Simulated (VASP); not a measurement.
# HfN: single point with PBEsol

HfN:

```
Hf N
1.0
     0.00000    2.50654    2.43353
     2.50654    0.00000    2.43353
     2.50654    2.50654    0.00000
Hf N
1 1
Direct
  0.00000 0.00000 0.00000
  0.75000 0.75000 0.75000
```

This cell differs from its parent crystal: strain +0.030 along x and y, +0.000 along z.

```json
{
 "Program": "VASP 6.6.1",
 "Task": "single point",
 "Functional": "PBEsol",
 "Potentials or basis": "VASP PAW PBE potentials, release 64 (Hf_pv, N)",
 "Cutoff": "520 eV",
 "k mesh": "22 × 22 × 22",
 "Occupations": "gaussian, width 0.15 eV",
 "Spin": "no spin polarisation"
}
```

```yaml
Pressure: -11.6 GPa
Band_gap_on_the_k_mesh: zero (an odd number of electrons rules out a gap without spin polarisation)
```

Stress tensor (GPa, compression positive):
```
-13.06   0.00   0.00
  0.00 -13.06   0.00
  0.00   0.00  -8.75
```

Levels at points of the mesh, in eV from the Fermi level:
```tsv
k point	band 5	band 6	band 7	band 8	band 9	band 10	band 11	band 12
(0.00, 0.00, 0.00)	-5.33	-5.33	-5.25	-0.82	1.94	2.29	6.21	6.21
(0.50, 0.00, 0.00)	-5.66	-4.82	-4.67	1.47	2.58	2.61	4.01	5.04
(0.50, 0.50, 0.00)	-6.70	-3.62	-3.62	-1.01	2.08	3.82	4.46	4.46
(0.50, 0.00, 0.50)	-6.77	-3.58	-3.49	-1.18	1.99	3.86	4.43	4.48
```

Run time: 2.7 min on 1 thread of Intel(R) Xeon(R) 6975P-C (Granite Rapids) (shared host), peak memory 0.47 GiB.

Caveat: the cell differs from its parent crystal (strain +0.030 along x and y, +0.000 along z); the cell stands under tension; the PAW data sets were made with another functional, which shifts forces and pressure a little; spin-orbit coupling is left out, which moves the levels of the heavy elements; an odd number of electrons without spin polarisation forces a metal; a magnetic or distorted state may lie lower.
